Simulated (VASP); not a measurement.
Write the native input for VASP 6.6.1 that does the following.

```yaml
Task: single point
Functional: PBE
Potentials_or_basis: VASP PAW PBE potentials, release 64 (Pr)
Cutoff: 520 eV
k_mesh: 1 × 1 × 1
Occupations: fermi-dirac, width 0.1 eV
Spin: no spin polarisation
Dipole_correction: no
Further_INCAR_settings: ALGO = Normal; EDIFF = 1e-06; NBANDS = 12
```

The structure of Pr lies in POSCAR:

```
Pr
1.0
    7.6000000000      0.0000000000      0.0000000000
    0.0000000000      8.0560000000      0.0000000000
    0.0000000000      0.0000000000      7.2200000000
Pr
1
Direct
    0.5100000000      0.5200000000      0.4900000000
```

The input as run:

INCAR

```
PREC     = Accurate       # precision mode
ENCUT    = 520            # plane-wave cutoff, eV
EDIFF    = 1E-6           # SCF threshold, eV
ISMEAR   = -1             # smearing method
SIGMA    = 0.1            # smearing width, eV
LREAL    = False          # projectors in reciprocal space
LASPH    = True           # aspherical terms in the spheres
NELM     = 200            # most SCF steps
ALGO     = Normal         # electronic algorithm
ISIF     = 2              # what is computed and relaxed
LWAVE    = False          # write WAVECAR
LCHARG   = False          # write CHGCAR
GGA      = PE             # functional
NBANDS   = 12             # bands
GGA_COMPAT= False        
LMAXMIX  = 6              # l up to which the mixer works
```

KPOINTS

```
regular mesh
0
Gamma
  1 1 1
```

Potentials or basis: VASP PAW PBE potentials, release 64 (Pr).

Command:

```console
$ cat potpaw_PBE.64/Pr/POTCAR > POTCAR
$ mpirun -np 1 vasp_gam > vasp.out
```

Results of the run:

| Property | Result |
| --- | --- |
| Gap between the frontier levels | zero (an odd number of electrons rules out a gap without spin polarisation) |

Caveat: spin-orbit coupling is left out, which moves the levels of the heavy elements; semilocal functionals describe open f shells poorly, which spoils levels, moments and volumes.

Wall time 5.5 min on 1 thread of AMD EPYC 7R43 64-Core Processor (Zen 3), on a shared host, peak memory 0.38 GiB.
